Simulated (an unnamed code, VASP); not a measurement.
Two plane-wave programs on CdC4

INCAR

```
SYSTEM = CdC4
  PREC = Accurate
  ENCUT = 600
  EDIFF = 1E-6
  ISMEAR = 0
  SIGMA = 0.1
  LREAL = .FALSE.
  LASPH = .TRUE.
  NELM = 100
  ALGO = Normal
  ISIF = 3
  LWAVE = .FALSE.
  LCHARG = .FALSE.
  GGA = PE
  IBRION = 2
  NSW = 100
  EDIFFG = -0.01
```

File KPOINTS:

```
Automatic mesh
0
G
  10 10 10
  0 0 0
```

Contents of POSCAR:

```
CdC4
1.0
    3.5964451373      0.0000000000      0.0000000000
    0.0000000000      3.5964451373      0.0000000000
    0.0000000000      0.0000000000      3.5964451373
Cd C
1 4
Direct
    0.5000000000      0.5000000000      0.5000000000
    0.5000000000      0.0000000000      0.0000000000
    0.0000000000      0.5000000000      0.0000000000
    0.0000000000      0.0000000000      0.5000000000
    0.0000000000      0.0000000000      0.0000000000
```

Input for the unnamed code:

```yaml
crystal:
  lattice:
    - [3.5964451373, 0.0, 0.0]
    - [0.0, 3.5964451373, 0.0]
    - [0.0, 0.0, 3.5964451373]
  atoms:
    - { symbol: Cd, position: [0.5, 0.5, 0.5] }
    - { symbol: C, position: [0.5, 0.0, 0.0] }
    - { symbol: C, position: [0.0, 0.5, 0.0] }
    - { symbol: C, position: [0.0, 0.0, 0.5] }
    - { symbol: C, position: [0.0, 0.0, 0.0] }
basis:
  ecutwfc: 420
kpoints:
  mp_grid: { grid: [10, 10, 10] }
hamiltonian:
  xc: pbe
scf:
  occupations: { method: gaussian, width: 0.1 }
output:
  forces: true
  stress: true
  eigenvalues: true
  write_density: true
  write_potential: true
  elf: true
  volumetric_format: npy
relax:
  adjacent_minimum: "off"
  f_tol: 0.01
  max_steps: 80
  cell: { stress_tol: 0.05 }
```

Alike in both runs: task relaxation of cell and atoms; functional PBE; k mesh 10 × 10 × 10; occupations gaussian, width 0.1 eV; no spin polarisation.

|  | VASP | unnamed code |
| --- | --- | --- |
| version | VASP 6.6.1 | unnamed code |
| potentials or method | VASP PAW PBE potentials, release 64 (Cd, C) | scalar-relativistic, plane waves, PAW |
| plane-wave cutoff (eV) | 600 | 420 |
| valence electrons in the cell | 28 | 36 |

VASP gave:

- gap on the k mesh at the Fermi level, each at its own relaxed structure (eV): none
- relaxed volume (Å³/atom): 9.33
- relaxed length of the cell vector where the two differ most in proportion (Å): 3.600

Estimate the unnamed code's values.

gap on the k mesh at the Fermi level, each at its own relaxed structure (eV): none; relaxed volume (Å³/atom): 9.28; relaxed length of the cell vector where the two differ most in proportion (Å): 3.594.

A gap of «none» marks a metal or a gap that the smearing closes. VASP's potentials hold 28 valence electrons a cell and the unnamed code's 36, so a difference there can come from the potentials and not from the codes.

Run times:

- unnamed code: 16 s of wall time on 1 thread of an Arm Neoverse V1, started by `dft run input.yaml --threads 1 --pin off --max-ram 2048MiB --backend cpu --events-out ev --progress --plain --runs-dir out`.

Each time is that of a single run on a host shared with other jobs, which can slow it. The unnamed code's time covers its whole relaxation, of 4 steps. The unnamed code was a development build.
